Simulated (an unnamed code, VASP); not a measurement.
BAs: VASP beside the unnamed code

POSCAR

```
BAs
1.0
    2.9343700000      0.0000000000      0.0000000000
    0.0000000000      2.9343700000      0.0000000000
    0.0000000000      0.0000000000      2.9343700000
B As
1 1
Direct
    0.5000000000      0.5000000000      0.5000000000
    0.0000000000      0.0000000000      0.0000000000
```

Contents of INCAR.step1:

```
PREC = Accurate
ENCUT = 520
EDIFF = 1E-5
ISMEAR = -1
SIGMA = 0.05
LREAL = False
LASPH = True
NELM = 60
ALGO = Normal
ISIF = 2
LWAVE = True
LCHARG = False
GGA = PE
NBANDS = 11
```

File INCAR.step2:

```
PREC = Accurate
ENCUT = 520
EDIFF = 1E-6
ISMEAR = -1
SIGMA = 0.05
LREAL = False
LASPH = True
NELM = 60
ALGO = Normal
ISIF = 2
LWAVE = False
LCHARG = False
GGA = PS
LHFCALC = True
AEXX = 0.25
PRECFOCK = Normal
ISTART = 1
NBANDS = 11
```

Contents of KPOINTS:

```
Automatic mesh
0
Gamma
  5 5 5
```

input

```
crystal:
  lattice:
    - [2.93437, 0.0, 0.0]
    - [0.0, 2.93437, 0.0]
    - [0.0, 0.0, 2.93437]
  atoms:
    - { symbol: B, position: [0.5, 0.5, 0.5] }
    - { symbol: As, position: [0.0, 0.0, 0.0] }
hamiltonian:
  xc: { exchange: pbesol, correlation: pbesol, exx: { coeff: 0.25 } }
  pseudopotentials: { kind: paw }
kpoints:
  mp_grid: { grid: [5, 5, 5] }
scf:
  occupations: { method: fermi_dirac, width: 0.05 }
output:
  forces: true
  stress: true
  eigenvalues: true
```

Alike in both runs: task single point; functional PBEsol-based global hybrid with a share of 0.25 of exact exchange; k mesh 5 × 5 × 5; occupations fermi-dirac, width 0.05 eV; no spin polarisation.

```csv
,VASP,unnamed code
version,VASP 6.6.1,unnamed code
potentials or method,"VASP PAW PBE potentials, release 64 (B, As)",unnamed-code PAW
plane-wave cutoff (eV),520,420
valence electrons in the cell,8,18
```

VASP gave:

* gap on the k mesh at the Fermi level (eV): none
* pressure (GPa): -9.3

Task: Estimate the unnamed code's values.

Result: gap on the k mesh at the Fermi level (eV): none; pressure (GPa): -8.9.

VASP's potentials were made for PBE, not for PBEsol-based global hybrid. A gap of «none» marks a metal or a gap that the smearing closes. VASP's potentials hold 8 valence electrons a cell and the unnamed code's 18, so a difference there can come from the potentials and not from the codes.

The k mesh is coarse, so the values compare programs but aren't converged.

Run times:

|  | VASP | unnamed code |
| --- | --- | --- |
| wall time | not given | 20 s |
| run on | 1 core | 2 threads |
| processor | Intel Xeon 6975P-C (Granite Rapids) | AMD EPYC 7R13 (Zen 3) |
| GPUs | none | 1 NVIDIA H100 GPU |
| launch command | `mpirun -np 1 vasp_std > vasp.out` | not recorded |

Each run was timed once on a shared host, so it is rough. A run may also have computed things that aren't shown. The unnamed code was a development build.
